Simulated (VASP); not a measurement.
Runs of VASP 6.6.1 on CoSi (rocksalt type). The structure is that of space group Fm-3m (No. 225), or close to it. The cells are those of the table. 

```csv
cell,gap on the mesh (eV),pressure (GPa)
"a = 3.123 Å, angles 60.0°, 2 atoms",none,30.5
"a = 2.921 Å, angles 60.0°, 2 atoms",none,119.8
"a = 3.025 Å, angles 60.0°, 2 atoms",none,(b)
"a = 3.193 Å, angles 60.0°, 2 atoms",none,(a)
"a = 2.809 Å, angles 60.0°, 2 atoms",none,208.6
```

Alike in all rows: task single point; level PBEsol; potentials or basis VASP PAW PBE potentials, release 64 (Co, Si); no spin polarisation; k mesh 14 × 14 × 14; smearing fermi-dirac 0.05 eV.

Question: Estimate the missing entries.

Answer: (a) 12.9; (b) 65.2.

Caveats: the cell stands under pressure; the PAW data sets were made with another functional, which shifts forces and pressure a little; an odd number of electrons without spin polarisation forces a metal; a magnetic or distorted state may lie lower.

A gap of «none» marks levels without a gap at the run's occupations.

Time and hardware: 5 timed runs behind this (PBEsol single point; inputs of 2 atoms) needed 20 to 46 s of wall time each (median 23 s), on one MPI rank of Intel Xeon Platinum 8259CL (Skylake/Cascade Lake). Launch command: `mpirun -np 1 vasp_std > vasp.out`. The hosts were shared, so the times are rough.
